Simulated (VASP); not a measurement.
# P (Pm-3m) in VASP: a series of runs

P is run at these levels: PBE; tasks: single point.

Program: VASP 6.6.1. These are calculated values, not measurements. Logs are shortened: lines on timing, memory, paths and dates and some standing lists are left out, and cuts for length are marked.

**1. The cell of the first run**

Symmetry: Pm-3m, No. 221, cubic system. The conventional cell has a = 2.444 Å, b = 2.444 Å, c = 2.444 Å, α = 90.00°, β = 90.00°, γ = 90.00°. P (site symmetry m-3m) has 6 P at 2.44 Å within 3.2 Å.

The cell was generated, and may not be a known phase.

**2. Single point, PBE**

The input, INCAR:

```
PREC     = Accurate       # precision mode
ENCUT    = 520            # plane-wave cutoff, eV
EDIFF    = 1E-6           # SCF threshold, eV
ISMEAR   = 0              # smearing method
SIGMA    = 0.1            # smearing width, eV
LREAL    = F              # projectors in reciprocal space
LASPH    = T              # aspherical terms in the spheres
NELM     = 80             # most SCF steps
ALGO     = Normal         # electronic algorithm
ISIF     = 2              # what is computed and relaxed
LWAVE    = F              # write WAVECAR
LCHARG   = F              # write CHGCAR
GGA      = PE             # functional
NBANDS   = 8              # bands
```

The input, KPOINTS:

```
Automatic mesh
0
Gamma
  22 22 22
```

The input, POSCAR:

```
P
1.0
    2.4444608410      0.0000000000      0.0000000000
    0.0000000000      2.4444608410      0.0000000000
    0.0000000000      0.0000000000      2.4444608410
P
1
Direct
    0.0000000000      0.0000000000      0.0000000000
```

Potentials or basis: VASP PAW PBE potentials, release 64 (P).

Started as:

```sh
$ cat potpaw_PBE.64/P/POTCAR > POTCAR
$ mpirun -np 1 vasp_std > vasp.out
```

OUTCAR:

```text
PREC = Accurate
   ENCUT = 520
   EDIFF = 1E-6
   ISMEAR = 0
   LREAL = F
   LASPH = T
   NELM = 80
   ISIF = 2
   GGA = PE

 ion  position               nearest neighbor table
   1  0.000  0.000  0.000-

  LATTYP: Found a simple cubic cell.
 ALAT       =     2.4444608410

  Lattice vectors:

 A1 = (   2.4444608410,   0.0000000000,   0.0000000000)
 A2 = (   0.0000000000,   2.4444608410,   0.0000000000)
 A3 = (   0.0000000000,   0.0000000000,   2.4444608410)

Analysis of symmetry for initial positions (statically):
=====================================================================
 Subroutine PRICEL returns:
 Original cell was already a primitive cell.

 Routine SETGRP: Setting up the symmetry group for a
 simple cubic supercell.

 Subroutine GETGRP returns: Found 48 space group operations
 (whereof 48 operations were pure point group operations)
 out of a pool of 48 trial point group operations.

The static configuration has the point symmetry O_h .

Analysis of symmetry for dynamics (positions and initial velocities):
=====================================================================
 Subroutine PRICEL returns:
 Original cell was already a primitive cell.

 Routine SETGRP: Setting up the symmetry group for a
 simple cubic supercell.

 Subroutine GETGRP returns: Found 48 space group operations
 (whereof 48 operations were pure point group operations)
 out of a pool of 48 trial point group operations.

The dynamic configuration has the point symmetry O_h .

 Subroutine INISYM returns: Found 48 space group operations
 (whereof 48 operations are pure point group operations),
 and found     1 'primitive' translations

----------------------------------------------------------------------------------------

                                     Primitive cell

  volume of cell :      14.6066

  direct lattice vectors                    reciprocal lattice vectors
     2.444460841  0.000000000  0.000000000     0.409088165  0.000000000  0.000000000
     0.000000000  2.444460841  0.000000000     0.000000000  0.409088165  0.000000000
     0.000000000  0.000000000  2.444460841     0.000000000  0.000000000  0.409088165

  length of vectors
     2.444460841  2.444460841  2.444460841     0.409088165  0.409088165  0.409088165

  position of ions in fractional coordinates (direct lattice)
     0.000000000  0.000000000  0.000000000

  ion indices of the primitive-cell ions
   primitive index   ion index
                 1           1

----------------------------------------------------------------------------------------

 KPOINTS: Automatic mesh

Automatic generation of k-mesh.
 Grid dimensions read from file:
 generate k-points for:   22   22   22

 Generating k-lattice:

  Cartesian coordinates                     Fractional coordinates (reciprocal lattice)
     0.018594917  0.000000000  0.000000000     0.045454545  0.000000000  0.000000000
     0.000000000  0.018594917  0.000000000     0.000000000  0.045454545  0.000000000
     0.000000000  0.000000000  0.018594917     0.000000000  0.000000000  0.045454545

  Length of vectors
     0.018594917  0.018594917  0.018594917

  Shift w.r.t. Gamma in fractional coordinates (k-lattice)
     0.000000000  0.000000000  0.000000000

 Subroutine IBZKPT returns following result:
 ===========================================

 Found    364 irreducible k-points:

 Following reciprocal coordinates:
            Coordinates               Weight
  0.000000  0.000000  0.000000      1.000000
  0.045455  0.000000  0.000000      6.000000
  0.090909  0.000000  0.000000      6.000000
  0.136364  0.000000  0.000000      6.000000
  0.181818  0.000000  0.000000      6.000000
  0.227273  0.000000  0.000000      6.000000
[... 16 lines left out ...]
  0.500000  0.045455  0.000000     12.000000
  0.090909  0.090909  0.000000     12.000000
 [... further k-points ...]
   k-points           NKPTS =    364   k-points in BZ     NKDIM =    364   number of bands    NBANDS=      8
   number of dos      NEDOS =    301   number of ions     NIONS =      1
   total plane-waves  NPLWV =   5832
   dimension x,y,z NGX =    18 NGY =   18 NGZ =   18
   dimension x,y,z NGXF=    36 NGYF=   36 NGZF=   36
   ions per type =               1
   NGX,Y,Z   is equivalent  to a cutoff of  12.24, 12.24, 12.24 a.u.
   NGXF,Y,Z  is equivalent  to a cutoff of  24.48, 24.48, 24.48 a.u.
 SYSTEM =  unknown system
   PREC   = accura    normal or accurate (medium, high low for compatibility)
   ISTART =      0    job   : 0-new  1-cont  2-samecut
   ICHARG =      2    charge: 1-file 2-atom 10-const
   ISPIN  =      1    spin polarized calculation?
   LNONCOLLINEAR =      F non collinear calculations
   LSORBIT =      F    spin-orbit coupling
   LASPH  =      T    aspherical Exc in radial PAW
   ENCUT  =  520.0 eV  38.22 Ry    6.18 a.u.   4.55  4.55  4.55*2*pi/ulx,y,z
   NELM   =     80;   NELMIN=  2; NELMDL= -5     # of ELM steps
   EDIFF  = 0.1E-05   stopping-criterion for ELM
   LREAL  =      F    real-space projection
   EDIFFG = 0.1E-04   stopping-criterion for IOM
   NSW    =      0    number of steps for IOM
   IBRION =     -1    ionic relax: 0-MD 1-quasi-New 2-CG
   NFREE  =      0    steps in history (QN), initial steepest desc. (CG)
   ISIF   =      2    stress and relaxation
   ISYM   =      2    0-nonsym 1-usesym 2-fastsym
   POTIM  = 0.5000    time-step for ionic-motion
   TEBEG  =    0.0;   TEEND  =   0.0 temperature during run
   PSTRESS=    0.0 pullay stress
   NELECT =       5.0000    total number of electrons
   NUPDOWN=      -1.0000    fix difference up-down
   EMIN   =  10.00;   EMAX   =-10.00  energy-range for DOS
   EFERMI =   0.00;   METHOD = LEGACY
   ISMEAR =     0;   SIGMA  =   0.10  broadening in eV -4-tet -1-fermi 0-gaus
   EFERMI_NEDOS =   21; number of points for ismear=-14 and -15
   IALGO  =     38    algorithm
   IMIX   =      4    mixing-type and parameters
     AMIX     =   0.40;   BMIX     =  1.00
     AMIX_MAG =   1.60;   BMIX_MAG =  1.00
  volume/ion in A,a.u.               =      14.61        98.57
  Fermi-wavevector in a.u.,A,eV,Ry     =   1.145201  2.164116 17.843844  1.311486
  Thomas-Fermi vector in A             =   2.281890
   LORBIT       =      0    0 simple, 1 ext, 2 COOP (PROOUT), +10 PAW based schemes
   GGA     = PE    functional components
   LHFCALC =     F    Hartree Fock is set to
   AEXX    =    0.0000 exact exchange contribution
   IVDW    =     0    specifies the selected vdW correction
   LEPSILON=     F    determine dielectric tensor
   LRPA    =     F    only Hartree local field effects (RPA)
 non-spin polarized calculation
 Gauss-broadening in eV      SIGMA  =   0.10
  energy-cutoff  :      520.00
  volume of cell :       14.61
 maximum number of plane-waves:       406
   NGX =  9   NGY =  9   NGZ =  9

 number of electron       4.9999999 magnetization

 Free energy of the ion-electron system (eV)
  ---------------------------------------------------
  ext. energy  EPLUGINS =         0.00000000
  ---------------------------------------------------
  free energy    TOTEN  =        -5.27564666 eV

  energy without entropy =       -5.27446402  energy(sigma->0) =       -5.27505534

 E-fermi :   9.5607     XC(G=0): -11.2652

 val. band max:        9.5360422300   @ k =   0.4545   0.2727   0.2727
 cond. band min:       9.6115216568   @ k =   0.3182   0.2273   0.1364
 fundamental gap:      0.0754794267
 Fermi energy:         9.5606563076

 k-point     1 :       0.0000    0.0000    0.0000
  band No.  band energies     occupation
      1      -6.8704      2.00000
      2      14.5988      0.00000
      3      14.5988      0.00000
      4      14.5988      0.00000
      5      16.4071      0.00000
      6      16.4071      0.00000
      7      23.8434      0.00000
      8      33.9807      0.00000

 k-point     2 :       0.0455    0.0000    0.0000
  band No.  band energies     occupation
      1      -6.8233      2.00000
      2      13.5851      0.00000
      3      14.6359      0.00000
      4      14.6359      0.00000
      5      16.4447      0.00000
      6      17.3650      0.00000
      7      24.0039      0.00000
      8      33.6049      0.00000

 k-point     3 :       0.0909    0.0000    0.0000
  band No.  band energies     occupation
      1      -6.6824      2.00000
      2      12.0024      0.00000
      3      14.7465      0.00000
      4      14.7465      0.00000
      5      16.5564      0.00000
      6      18.7549      0.00000
      7      24.5058      0.00000
      8      32.6567      0.00000

 k-point     4 :       0.1364    0.0000    0.0000
  band No.  band energies     occupation
      1      -6.4485      2.00000
      2      10.3811      0.00000
      3      14.9287      0.00000
      4      14.9287      0.00000
      5      16.7392      0.00000
      6      19.9967      0.00000
      7      25.3790      0.00000
      8      31.4323      0.00000

 k-point     5 :       0.1818    0.0000    0.0000
  band No.  band energies     occupation
      1      -6.1233      2.00000
      2       8.7926      2.00000
      3      15.1789      0.00000
      4      15.1789      0.00000
      5      16.9872      0.00000
      6      21.0188      0.00000
      7      26.5792      0.00000
      8      30.1187      0.00000
[... 177 lines left out ...]
 k-point    22 :       0.4545    0.0455    0.0000
  band No.  band energies     occupation
      1      -2.7646      2.00000
      2       1.3390      2.00000
      3      16.4269      0.00000
      4      17.3378      0.00000
      5      19.6537      0.00000
      6      23.1719      0.00000
      7      24.1731      0.00000
      8      26.3646      0.00000

 k-point    23 :       0.5000    0.0455    0.0000
  band No.  band energies     occupation
      1      -2.5188      2.00000
      2       1.0043      2.00000
      3      16.5288      0.00000
      4      17.4388      0.00000
      5      19.7378      0.00000
      6      23.0017      0.00000
      7      23.9874      0.00000
      8      26.8958      0.00000

 k-point    24 :       0.0909    0.0909    0.0000
  band No.  band energies     occupation
      1      -6.4945      2.00000
      2      11.7468      0.00000
      3      12.6765      0.00000
      4      14.8938      0.00000
      5      17.8913      0.00000
      6      19.9269      0.00000
      7      24.9885      0.00000
      8      31.2418      0.00000

 [... further k-points ...]

------------------------ aborting loop because EDIFF is reached ----------------------------------------

  FORCE on cell =-STRESS in cart. coord.  units (eV):
  Direction    XX          YY          ZZ          XY          YZ          ZX
  --------------------------------------------------------------------------------------
  -------------------------------------------------------------------------------------
  Total       -0.0249151     -0.0249151     -0.0249151     -0.0000000     -0.0000000      0.0000000
  in kB       -2.7329034     -2.7329034     -2.7329034     -0.0000000     -0.0000000      0.0000000
  external PRESSURE =      -2.7329034 kB  Pullay stress =       0.0000000 kB

 VOLUME and BASIS-vectors are now :
 -----------------------------------------------------------------------------
  energy-cutoff  :      520.00
  volume of cell :       14.61
      direct lattice vectors                 reciprocal lattice vectors
     2.444460841  0.000000000  0.000000000     0.409088165  0.000000000  0.000000000
     0.000000000  2.444460841  0.000000000     0.000000000  0.409088165  0.000000000
     0.000000000  0.000000000  2.444460841     0.000000000  0.000000000  0.409088165

 POSITION                                       TOTAL-FORCE (eV/Angst)
 -----------------------------------------------------------------------------------
      0.00000      0.00000      0.00000         0.000000      0.000000      0.000000
 -----------------------------------------------------------------------------------
    total drift:                               -0.000000     -0.000000      0.000000

  FREE ENERGIE OF THE ION-ELECTRON SYSTEM (eV)
  ---------------------------------------------------
  free  energy   TOTEN  =        -5.2756466563 eV

  energy  without entropy=       -5.2744640222  energy(sigma->0) =       -5.27505534
```

Wall time 10 s (1 thread of AMD EPYC 9R45 (Zen 5), shared host); peak memory 0.11 GiB.

What came out:

```
Free energy            : -5.2756 eV
Pressure               : -0.3 GPa
Band gap on the k mesh : zero (an odd number of electrons rules out a gap without spin polarisation)
```

Caveat: an odd number of electrons without spin polarisation forces a metal; a magnetic or distorted state may lie lower.

**3. Single point, PBE (15.04 Å³/atom)**

This run uses another cell than the first one, of 15.04 Å³/atom.

The input, INCAR:

```
PREC = Accurate
ENCUT = 520
EDIFF = 1E-7
ISMEAR = 0
SIGMA = 0.1
LREAL = F
LASPH = T
NELM = 60
ALGO = Normal
ISIF = 2
LWAVE = F
LCHARG = F
GGA = PE
NBANDS = 8
```

The input, KPOINTS:

```
regular mesh
0
Gamma
  22 22 22
```

The input, POSCAR:

```
P
1.0
    2.4686649977      0.0000000000      0.0000000000
    0.0000000000      2.4686649977      0.0000000000
    0.0000000000      0.0000000000      2.4686649977
P
1
Direct
    0.0000000000      0.0000000000      0.0000000000
```

Potentials or basis: VASP PAW PBE potentials, release 64 (P).

Started as:

```sh
$ cat potpaw_PBE.64/P/POTCAR > POTCAR
$ mpirun -np 1 vasp_std > vasp.out
```

OUTCAR:

```text
PREC = Accurate
   ENCUT = 520
   EDIFF = 1E-7
   ISMEAR = 0
   LREAL = F
   LASPH = T
   NELM = 60
   ISIF = 2
   GGA = PE

 ion  position               nearest neighbor table
   1  0.000  0.000  0.000-

  LATTYP: Found a simple cubic cell.
 ALAT       =     2.4686649977

  Lattice vectors:

 A1 = (   2.4686649977,   0.0000000000,   0.0000000000)
 A2 = (   0.0000000000,   2.4686649977,   0.0000000000)
 A3 = (   0.0000000000,   0.0000000000,   2.4686649977)

[... 441 lines left out ...]
      8      30.5010      0.00000

 [... further k-points ...]

------------------------ aborting loop because EDIFF is reached ----------------------------------------

  FORCE on cell =-STRESS in cart. coord.  units (eV):
  Direction    XX          YY          ZZ          XY          YZ          ZX
  --------------------------------------------------------------------------------------
  -------------------------------------------------------------------------------------
  Total       -0.3116283     -0.3116283     -0.3116283     -0.0000000     -0.0000000     -0.0000000
  in kB      -33.1864658    -33.1864658    -33.1864658     -0.0000000     -0.0000000     -0.0000000
  external PRESSURE =     -33.1864658 kB  Pullay stress =       0.0000000 kB

 VOLUME and BASIS-vectors are now :
 -----------------------------------------------------------------------------
  energy-cutoff  :      520.00
  volume of cell :       15.04
      direct lattice vectors                 reciprocal lattice vectors
     2.468664998  0.000000000  0.000000000     0.405077238  0.000000000  0.000000000
     0.000000000  2.468664998  0.000000000     0.000000000  0.405077238  0.000000000
     0.000000000  0.000000000  2.468664998     0.000000000  0.000000000  0.405077238

 POSITION                                       TOTAL-FORCE (eV/Angst)
 -----------------------------------------------------------------------------------
      0.00000      0.00000      0.00000         0.000000      0.000000      0.000000
 -----------------------------------------------------------------------------------
    total drift:                               -0.000000     -0.000000      0.000000

  FREE ENERGIE OF THE ION-ELECTRON SYSTEM (eV)
  ---------------------------------------------------
  free  energy   TOTEN  =        -5.2705736678 eV

  energy  without entropy=       -5.2690738226  energy(sigma->0) =       -5.26982375
```

OSZICAR:

```text
N       E                     dE             d eps       ncg     rms          rms(c)
DAV:   1     0.912447045301E+00    0.91245E+00   -0.21381E+03  6072   0.448E+02
DAV:   2    -0.520677904332E+01   -0.61192E+01   -0.58142E+01  8312   0.497E+01
DAV:   3    -0.526632359564E+01   -0.59545E-01   -0.59495E-01  6720   0.550E+00
DAV:   4    -0.526641969712E+01   -0.96101E-04   -0.96100E-04  9288   0.240E-01
DAV:   5    -0.526641976870E+01   -0.71575E-07   -0.73132E-07  6680   0.365E-03    0.436E+00
DAV:   6    -0.526872437106E+01   -0.23046E-02   -0.51259E-04  7608   0.214E-01    0.257E+00
DAV:   7    -0.527047433066E+01   -0.17500E-02   -0.16590E-03  6984   0.358E-01    0.115E-01
DAV:   8    -0.527056973668E+01   -0.95406E-04   -0.91379E-05  7912   0.723E-02    0.692E-03
DAV:   9    -0.527057340692E+01   -0.36702E-05   -0.23980E-06  7736   0.119E-02    0.295E-03
DAV:  10    -0.527057362834E+01   -0.22142E-06   -0.92332E-07  7376   0.665E-03    0.394E-04
DAV:  11    -0.527057366783E+01   -0.39491E-07   -0.40461E-09  4984   0.482E-04
   1 F= -.52705737E+01 E0= -.52698237E+01  d E =-.149985E-02
```

stdout:

```text
POSCAR found type information on POSCAR P
 POSCAR found :  1 types and       1 ions
 scaLAPACK will be used
 LDA part: xc-table for (Slater+PW92), standard interpolation
 POSCAR, INCAR and KPOINTS ok, starting setup
 FFT: planning ... GRIDC
 FFT: planning ... GRID_SOFT
 FFT: planning ... GRID
 WAVECAR not read
 entering main loop
```

Run time: 11 s. Hardware: 1 thread of AMD EPYC 9R45 (Zen 5), shared host; peak memory 0.11 GiB.

What came out:

```
Free energy            : -5.2706 eV
Pressure               : -3.3 GPa
Band gap on the k mesh : zero (an odd number of electrons rules out a gap without spin polarisation)
```

Caveat: the cell stands under tension; an odd number of electrons without spin polarisation forces a metal; a magnetic or distorted state may lie lower.

The gap in the log of VASP goes by the Fermi energy; the results here count the filled bands.